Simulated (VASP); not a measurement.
Write the native input for VASP 6.6.1 that does the following.

```yaml
Task: relaxation of cell and atoms
Functional: PBE
Potentials_or_basis: VASP PAW PBE potentials, release 64 (B, P)
Cutoff: 500 eV
k_mesh: 12 × 12 × 12
Occupations: gaussian, width 0.01 eV
Spin: no spin polarisation
Dipole_correction: no
Further_INCAR_settings: ALGO = Normal; EDIFF = 1e-07; IBRION = 2; EDIFFG = -0.001; NSW = 80; ISIF = 3
```

The structure of BP lies in POSCAR:

```
BP
1.0
    0.0000000000      2.2741353607      2.2741353607
    2.2741353607      0.0000000000      2.2741353607
    2.2741353607      2.2741353607      0.0000000000
B P
1 1
Direct
    0.0000000000      0.0000000000      0.0000000000
    0.2500000000      0.2500000000      0.2500000000
```

The input as run:

INCAR

```
  ALGO = Normal
  EDIFF = 1E-7
  EDIFFG = -0.001
  ENCUT = 500
  GGA = PE
  GGA_COMPAT = False
  IBRION = 2
  ISIF = 3
  ISMEAR = 0
  LASPH = True
  LCHARG = False
  LREAL = False
  LWAVE = False
  NELM = 120
  NELMIN = 4
  NSW = 80
  PREC = Accurate
  SIGMA = 0.01
```

KPOINTS

```
k-points
0
Gamma
  12 12 12
```

Potentials or basis: VASP PAW PBE potentials, release 64 (B, P).

Run with:

```sh
$ cat potpaw_PBE.64/B/POTCAR potpaw_PBE.64/P/POTCAR > POTCAR
$ mpirun -np 1 vasp_std > vasp.out
```

Results of the run:

```json
{
 "Relaxed volume": "11.75 Å³/atom",
 "Relaxed cell": "a = 3.215 Å, b = 3.215 Å, c = 3.215 Å, α = 60.00°, β = 60.00°, γ = 60.00°",
 "Space group after relaxing (to 0.1 Å)": "F-43m (No. 216)",
 "Energy gained by relaxing": "0.0 meV/atom",
 "Ionic steps": "3",
 "Pressure after relaxing": "0.0 GPa",
 "Band gap on the k mesh": "1.24 eV (least direct gap 3.39 eV)"
}
```

Wall time 16 s on 1 thread of Intel Xeon 8481C (shared host), peak memory 0.14 GiB.
